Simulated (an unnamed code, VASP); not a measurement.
One calculation of As, two programs

```
CELL_PARAMETERS angstrom
3.56506 0.00000 0.00000
-1.78253 3.08743 0.00000
0.00000 0.00000 26.60000
ATOMIC_POSITIONS crystal
As 0.33333 0.66667 0.26307
As 0.66667 0.33333 0.31588
```

Alike in both runs: functional revPBE; dispersion D3(BJ); k mesh 12 × 12 × 1; occupations gaussian, width 0.03 eV; no spin polarisation.

The unnamed code relaxed the structure, and its values are those at the end. VASP's run is a single point on that final structure, the one shown.

|  | VASP | unnamed code |
| --- | --- | --- |
| version | VASP 6.6.1 | unnamed code |
| potentials or method | VASP PAW PBE potentials, release 64 (As) | scalar-relativistic, plane waves, PAW |
| plane-wave cutoff (eV) | 400 | 420 |
| valence electrons in the cell | 10 | 30 |

The unnamed code gave:

* gap on the k mesh at the Fermi level (eV): 1.55
* least direct gap on the mesh (eV): 2.12
* rms of the force components (eV/Å): 0.000

**Question.** Estimate VASP's values.

**Answer.** gap on the k mesh at the Fermi level (eV): 1.56; least direct gap on the mesh (eV): 2.11; rms of the force components (eV/Å): 0.046.

VASP's potentials were made for PBE, not for revPBE. VASP's potentials hold 10 valence electrons a cell and the unnamed code's 30, so a difference there can come from the potentials and not from the codes. The unnamed code's warnings: slab cell height set, structure snapped to symmetry.

Run times:

- unnamed code: 17 s of wall time on 4 threads of an Intel Xeon Platinum 8375C (Ice Lake), started by `dft run input.yaml --threads 4 --pin off --max-ram 10240MiB --backend cpu --events-out ev --progress --plain --runs-dir out`.

Each run was timed once on a shared host, so it is rough. The unnamed code's time covers its whole relaxation, of 6 steps. The unnamed code was a development build. These times show the scale of the cost.
